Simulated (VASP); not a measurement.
**CuO: relaxation of cell and atoms with PBE+U**

Crystal: CuO.

```xyz
2
Lattice="0.0000 2.1166 2.1166 2.1166 0.0000 2.1166 2.1166 2.1166 0.0000" Properties=species:S:1:pos:R:3 pbc="T T T"
Cu    1.9814    1.9843    0.1219
O     2.2518    2.2488    1.9946
```

```yaml
Program: VASP 6.6.1
Task: relaxation of cell and atoms
Functional: PBE
Potentials_or_basis: VASP PAW PBE potentials, release 64 (Cu, O)
Cutoff: 800 eV
k_mesh: 11 × 11 × 11
Occupations: fermi-dirac, width 0.05 eV
Spin: no spin polarisation
Hubbard_terms: Cu d U = 4.5 eV
Dipole_correction: no
Second_try: not_converged
Further_INCAR_settings: ALGO = All; EDIFF = 1e-07; IBRION = 2; EDIFFG = -0.01; NSW = 60; ISIF = 3
```

The relaxed volume is 9.39 Å³/atom, the relaxed cell is a = 2.958 Å, b = 3.001 Å, c = 2.998 Å, α = 58.96°, β = 60.40°, γ = 60.36° and the space group after relaxing (to 0.1 Å) is Fm-3m (No. 225). The energy gained by relaxing is 203.7 meV/atom and the ionic steps are 23. The pressure after relaxing is 0.0 GPa. The band gap on the k mesh is zero (an odd number of electrons rules out a gap without spin polarisation).

Forces in eV/Å, atoms in the order of the input:
```
Cu  -0.001  0.000  0.002
O    0.001  0.000 -0.002
```

Stress tensor (GPa, compression positive):
```
 0.17 -0.03 -0.08
-0.03 -0.14 -0.11
-0.08 -0.11 -0.17
```

The path:
| step | energy change (eV) | largest force (eV/Å) | pressure (GPa) | volume (Å³) |
| --- | --- | --- | --- | --- |
| 1 | 0.0000 | 0.9570 | 14.13 | 18.96 |
| 2 | -0.0962 | 0.6011 | -9.25 | 21.35 |
| 3 | -0.1084 | 0.6904 | -4.39 | 20.68 |
| 4 | -0.1841 | 0.8609 | -6.03 | 20.42 |
| 5 | -0.3604 | 0.2790 | -7.02 | 19.66 |
| 6 | -0.0076 | 1.3915 | 16.17 | 18.14 |
| 7 | -0.3732 | 0.0573 | -5.28 | 19.38 |
| 8 | -0.3638 | 0.2702 | 10.72 | 17.79 |
| 9 | -0.3913 | 0.0797 | 1.15 | 18.64 |
| 10 | -0.4027 | 0.0494 | 0.52 | 18.72 |
| 11 | -0.4067 | 0.0245 | -0.28 | 18.81 |
| 12 | -0.4069 | 0.0245 | -0.12 | 18.79 |
| 13 | -0.4069 | 0.0244 | -0.15 | 18.79 |
| 14 | -0.4070 | 0.0062 | 0.19 | 18.75 |
| 15 | -0.4070 | 0.0050 | 0.17 | 18.76 |
| 16 | -0.4071 | 0.0142 | -0.10 | 18.78 |
| 17 | -0.4072 | 0.0195 | -0.24 | 18.80 |
| 18 | -0.4072 | 0.0186 | -0.18 | 18.79 |
| 19 | -0.4073 | 0.0128 | 0.02 | 18.77 |
| 20 | -0.4073 | 0.0033 | 0.43 | 18.73 |
| 21 | -0.4074 | 0.0087 | 0.13 | 18.75 |
| 22 | -0.4074 | 0.0025 | 0.02 | 18.77 |
| 23 | -0.4074 | 0.0025 | -0.05 | 18.78 |

Final structure:
```xyz
2
Lattice="0.0029 2.0913 2.0924 2.1522 0.0037 2.0917 2.1500 2.0896 0.0022" Properties=species:S:1:pos:R:3 pbc="T T T"
Cu    2.1552    2.0950    4.1839
O     2.1525    2.0923    2.0934
```

Levels at points of the mesh, in eV from the Fermi level:
```csv
k point,band 5,band 6,band 7,band 8,band 9,band 10,band 11,band 12
"(0.00, 0.00, 0.00)",-2.60,-2.51,-2.00,-1.99,-1.87,2.20,18.64,18.77
```

Eigenvalues of the final occupation matrices:
```tsv
site	spin	trace	eigenvalues
site 1 d	1	4.65	0.86 0.89 0.97 0.97 0.97
site 1 d	2	4.65	0.86 0.89 0.97 0.97 0.97
```

Run time: 14 min on 4 MPI ranks on AMD EPYC 9R45 96-Core Processor (Zen 5), on a shared host, peak memory 0.69 GiB a rank.

Caveat: an odd number of electrons without spin polarisation forces a metal; a magnetic or distorted state may lie lower; U without spin polarisation on a metal has little footing.
